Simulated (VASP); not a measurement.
Input of a VASP 6.6.1 run:

Contents of POSCAR:

```
ZnS
1.0
    3.8506951942      0.0000000000      0.0000000000
   -1.9253475971      3.3347998604      0.0000000000
    0.0000000000      0.0000000000     24.6000000000
Zn S
1 1
Direct
    0.3333333333      0.6666666667      0.3333198699
    0.6666666667      0.3333333333      0.3333467968
```

The input INCAR.step1:

```
SYSTEM = ZnS
PREC = Accurate
ENCUT = 400
EDIFF = 1E-5
ISMEAR = 0
SIGMA = 0.01
LREAL = .False.
LASPH = .True.
NELM = 120
ALGO = Normal
ISIF = 2
LWAVE = .True.
LCHARG = .False.
LDIPOL = .True.
IDIPOL = 3
DIPOL = 0.5 0.5 0.333
NBANDS = 16
GGA = PE
GGA_COMPAT = .False.
NELMDL = -8
```

Contents of INCAR.step2:

```
SYSTEM = ZnS
PREC = Accurate
ENCUT = 400
EDIFF = 1E-6
ISMEAR = 0
SIGMA = 0.01
LREAL = .False.
LASPH = .True.
NELM = 120
ALGO = Normal
ISIF = 2
LWAVE = .False.
LCHARG = .False.
LDIPOL = .True.
IDIPOL = 3
DIPOL = 0.5 0.5 0.333
GGA = PE
LHFCALC = .True.
HFSCREEN = 0.2079
PRECFOCK = Normal
NBANDS = 16
ISTART = 1
GGA_COMPAT = .False.
```

The input KPOINTS:

```
regular mesh
0
Gamma
  6 6 1
  0 0 0
```

Potentials or basis: VASP PAW PBE potentials, release 64 (Zn, S).

Launch:

```sh
$ cat potpaw_PBE.64/Zn/POTCAR potpaw_PBE.64/S/POTCAR > POTCAR
$ cp INCAR.step1 INCAR
$ mpirun -np 1 vasp_std > vasp.out
$ cp INCAR.step2 INCAR
$ mpirun -np 1 vasp_std > vasp.out
```

Q: What does it give for the band gap on the k mesh?

A: 3.92 eV.

The HSE06 single point behind this (2 atoms in its input) needed 44 min on one MPI rank of virtual AMD Turin. The host was shared with other jobs.
